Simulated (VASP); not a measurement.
**SiBBr: relaxation of cell and atoms with PBE**

SiBBr:

```
Si B Br
1.0
     4.51630    0.00000    0.00000
     0.00000    4.51630    0.00000
     0.00000    0.00000    2.92618
Si B Br
1 1 1
Direct
  0.00000 0.00000 0.00000
  0.50000 0.50000 0.00000
  0.50000 0.50000 0.50000
```

The cell was generated, and may not be a known phase.

```
Program                : VASP 6.6.1
Task                   : relaxation of cell and atoms
Functional             : PBE
Potentials or basis    : VASP PAW PBE potentials, release 64 (Si, B, Br)
Cutoff                 : 500 eV
k mesh                 : 4 × 4 × 6
Occupations            : gaussian, width 0.1 eV
Spin                   : no spin polarisation
Dipole correction      : no
Further INCAR settings : ALGO = Normal; EDIFF = 1e-07; IBRION = 2; EDIFFG = -0.04; NSW = 90; ISIF = 3
```

| Item | Value |
| --- | --- |
| Relaxed volume | 16.41 Å³/atom |
| Relaxed cell | a = 3.176 Å, b = 3.176 Å, c = 4.881 Å, α = 90.00°, β = 90.00°, γ = 90.00° |
| Space group after relaxing (to 0.1 Å) | P4/mmm (No. 123) |
| Pressure after relaxing | 0.0 GPa |
| Band gap on the k mesh | zero (bands 7 and 8 overlap by 4.51 eV) |

Stress tensor (GPa, compression positive):
```
-0.08  0.00  0.00
 0.00 -0.08  0.00
 0.00  0.00  0.27
```

Final structure:
```cif
data_structure
_symmetry_space_group_name_H-M 'P 1'
_symmetry_Int_Tables_number 1
_cell_length_a 3.1760
_cell_length_b 3.1760
_cell_length_c 4.8813
_cell_angle_alpha 90.000
_cell_angle_beta 90.000
_cell_angle_gamma 90.000
_cell_volume 49.24
loop_
_atom_site_label
_atom_site_type_symbol
_atom_site_fract_x
_atom_site_fract_y
_atom_site_fract_z
_atom_site_occupancy
Si1 Si 0.00000 0.00000 0.00000 1
B1 B 0.50000 0.50000 0.00000 1
Br1 Br 0.50000 0.50000 0.50000 1
```

Levels at points of the mesh, in eV from the Fermi level:
```tsv
k point	band 3	band 4	band 5	band 6	band 7	band 8	band 9	band 10	band 11
(0.00, 0.00, 0.00)	-7.21	-2.31	-2.31	0.33	0.33	1.33	2.43	4.55	6.69
(0.50, 0.00, 0.00)	-7.49	-5.80	-4.57	-1.26	-0.62	1.91	3.86	4.79	5.70
(0.50, 0.50, 0.00)	-6.36	-5.22	-4.88	-4.64	-3.15	-3.15	1.73	4.22	4.22
(0.00, 0.00, 0.50)	-2.94	-2.01	-1.52	-1.52	-0.93	-0.93	2.44	3.45	5.12
(0.50, 0.00, 0.50)	-8.67	-6.28	-1.42	-0.89	0.77	1.16	2.15	3.99	4.91
(0.50, 0.50, 0.50)	-5.33	-5.33	-5.02	-4.92	-4.92	0.25	0.28	2.06	8.21
```

Wall time 2.2 min on 1 thread of Intel Xeon 8481C, on a shared host, peak memory 0.2 GiB.

Caveat: the volume moved by over 15 % at a fixed basis, so the end points are rough.
